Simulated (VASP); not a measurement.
Wanted: the native input for a VASP 6.6.1 run.

```
Task                   : single point
Functional             : PBE
Potentials or basis    : VASP PAW PBE potentials, release 64 (Al, Tl_d, S)
Cutoff                 : 520 eV
k mesh                 : 8 × 8 × 4
Occupations            : gaussian, width 0.02 eV
Spin                   : no spin polarisation
Dipole correction      : no
Further INCAR settings : ALGO = Normal; EDIFF = 1e-06; NBANDS = 25
```

The structure of AlTlS3 lies in POSCAR:

```
AlTlS3
1.0
    3.7455456080     -0.0095273771      0.0146563821
   -1.8663067195      3.2446282131     -0.0613190341
   -0.0974644404     -1.9599470454     10.0393917846
Al Tl S
1 1 3
Direct
    0.7350253396      0.4771080955      0.8101829931
    0.2021414660      0.3969149812      0.2009721843
    0.1164606518      0.2340732010      0.9506060717
    0.3641285154      0.7383394427      0.7009637365
    0.5822440272      0.1535642797      0.3372750143
```

The input as run:

INCAR

```
  PREC = Accurate
  ENCUT = 520
  EDIFF = 1E-6
  ISMEAR = 0
  SIGMA = 0.02
  LREAL = False
  LASPH = True
  NELM = 60
  ALGO = Normal
  ISIF = 2
  LWAVE = False
  LCHARG = False
  GGA = PE
  NBANDS = 25
```

KPOINTS

```
Automatic mesh
0
Gamma
  8 8 4
```

Potentials or basis: VASP PAW PBE potentials, release 64 (Al, Tl_d, S).

The run is started by

```bash
$ cat potpaw_PBE.64/Al/POTCAR potpaw_PBE.64/Tl_d/POTCAR potpaw_PBE.64/S/POTCAR > POTCAR
$ mpirun -np 1 vasp_std > vasp.out
```

Results of the run:

```
Pressure               : -0.1 GPa
Largest force          : 0.017 eV/Å
Band gap on the k mesh : 1.21 eV (least direct gap 1.35 eV)
```

Caveat: spin-orbit coupling is left out, which moves the levels of the heavy elements.

It took 7.8 min on 1 thread of Oxide Virtual Turin-like Processor, with other jobs on the host, peak memory 0.47 GiB.
